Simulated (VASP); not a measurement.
Wanted: the native input for a VASP 6.6.1 run.

```
Task                   : electric field gradients
Functional             : PBE
Potentials or basis    : VASP PAW PBE potentials, release 64 (Ga_d)
Cutoff                 : 520 eV
k mesh                 : 17 × 17 × 17
Occupations            : fermi-dirac, width 0.05 eV
Spin                   : no spin polarisation
Dipole correction      : no
Further INCAR settings : ALGO = Normal; EDIFF = 1e-08; NBANDS = 12
```

The structure of Ga lies in POSCAR:

```
Ga
1.0
    0.0000000000      2.1589443897      2.1589443897
    2.1589443897      0.0000000000      2.1589443897
    2.1589443897      2.1589443897      0.0000000000
Ga
1
Direct
    0.0000000000      0.0000000000      0.0000000000
```

This cell differs from its parent crystal: volume scaled by 1.06.

One way to write it, as run:

INCAR

```
SYSTEM = Ga
ALGO = Normal
EDIFF = 1E-8
ENCUT = 520
GGA = PE
ISIF = 2
ISMEAR = -1
LASPH = .True.
LCHARG = .False.
LEFG = .True.
LREAL = .False.
LWAVE = .False.
NBANDS = 12
NELM = 80
PREC = Accurate
SIGMA = 0.05
```

KPOINTS

```
k-points
0
Gamma
  17 17 17
  0 0 0
```

Potentials or basis: VASP PAW PBE potentials, release 64 (Ga_d).

Run with:

```sh
$ cat potpaw_PBE.64/Ga_d/POTCAR > POTCAR
$ mpirun -np 1 vasp_std > vasp.out
```

Results of the run:

```yaml
Pressure: -2.4 GPa
```

Caveat: without QUAD_EFG the Cq values of the log hold for a quadrupole moment of 1 mb, not for the nuclei.

Run time: 23 s on 1 thread of Intel(R) Xeon(R) Platinum 8488C (Sapphire Rapids), on a shared host, peak memory 0.16 GiB.
